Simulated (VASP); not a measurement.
A run of VASP 6.6.1:

The input INCAR:

```
SYSTEM = MgZr2O3
  ALGO = Normal
  EDIFF = 1E-7
  EDIFFG = -0.08
  ENCUT = 600
  GGA = PE
  GGA_COMPAT = .FALSE.
  IBRION = 2
  ISIF = 3
  ISMEAR = 0
  LASPH = .TRUE.
  LCHARG = .FALSE.
  LREAL = .FALSE.
  LWAVE = .FALSE.
  NELM = 120
  NELMIN = 4
  NSW = 36
  PREC = Accurate
  SIGMA = 0.15
```

The input KPOINTS:

```
k-points
0
G
  3 3 3
  0 0 0
```

File POSCAR:

```
MgZr2O3
1.0
    2.5637968000      1.4802087700      3.6548859500
   -2.5637968000      1.4802087700      3.6548859500
    0.0000000000     -2.9604175500      3.6548859500
Mg Zr O
1 2 3
Direct
    0.0000000000      0.0000000000      0.0000000000
    0.6670686700      0.6670686700      0.6670686700
    0.3329313300      0.3329313300      0.3329313300
    0.5000000000      0.5000000000      0.5000000000
    0.1369071800      0.1369071800      0.1369071800
    0.8630928200      0.8630928200      0.8630928200
```

Potentials or basis: VASP PAW PBE potentials, release 64 (Mg, Zr_sv, O).

Launch:

```sh
$ cat potpaw_PBE.64/Mg/POTCAR potpaw_PBE.64/Zr_sv/POTCAR potpaw_PBE.64/O/POTCAR > POTCAR
$ mpirun -np 1 vasp_std > vasp.out
```

Hardware: 1 thread of Intel Xeon 8259CL, on a shared host.

Estimate the wall time of this run.

Wall time 15 min on 1 thread of Intel Xeon 8259CL, with other jobs on the host, peak memory 0.27 GiB. Counts: scf iterations 222, k points 6, ion steps 16.
